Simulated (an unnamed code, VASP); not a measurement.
# Two plane-wave programs on Mn2P3

```xyz
10
Lattice="5.4806 0.0000 0.0000 0.0000 5.4806 0.0000 0.0000 0.0000 5.4806" Properties=species:S:1:pos:R:3 pbc="T T T"
Mn    1.3701    1.3701    1.3701
Mn    1.3701    4.1104    4.1104
Mn    4.1104    4.1104    1.3701
Mn    4.1104    1.3701    4.1104
P     0.0000    2.7403    2.7403
P     0.0000    2.7403    0.0000
P     2.7403    0.0000    2.7403
P     0.0000    0.0000    2.7403
P     2.7403    0.0000    0.0000
P     2.7403    2.7403    0.0000
```

Alike in both runs: functional PBE; k mesh 4 × 4 × 4; occupations gaussian, width 0.1 eV; collinear spin.

The unnamed code relaxed the structure, and its values are those at the end. VASP's run is a single point on that final structure, the one shown.

|  | VASP | unnamed code |
| --- | --- | --- |
| version | VASP 6.6.1 | unnamed code |
| potentials or method | VASP PAW PBE potentials, release 64 (Mn_pv, P), cutoff 500 eV | scalar-relativistic, plane waves, PAW |
| valence electrons in the cell | 82 | 90 |

The unnamed code gave:

- gap on the k mesh at the Fermi level (eV): none
- pressure (GPa): -0.3
- net moment per atom (μB): 1.10
- size of the moment on the site where the two differ most (μB): 2.56

**Question.** What did VASP give for the same quantities?

**Answer.** gap on the k mesh at the Fermi level (eV): none; pressure (GPa): -0.4; net moment per atom (μB): 1.10; size of the moment on the site where the two differ most (μB): 2.69.

Site moments also hang on the region over which each program counts them. A gap of «none» marks a metal or a gap that the smearing closes. VASP's potentials hold 82 valence electrons a cell and the unnamed code's 90, so a difference there can come from the potentials and not from the codes.

How long it took:

- unnamed code: 95 s of wall time on 1 thread of an Intel Xeon Platinum 8488C (Sapphire Rapids), started by `dft run input.yaml --threads 1 --pin off --max-ram 2560MiB --backend cpu --events-out ev --progress --plain --runs-dir out`.

Each time is that of a single run on a host shared with other jobs, which can slow it. The unnamed code's time covers its whole relaxation, of 5 steps. The unnamed code was a development build.
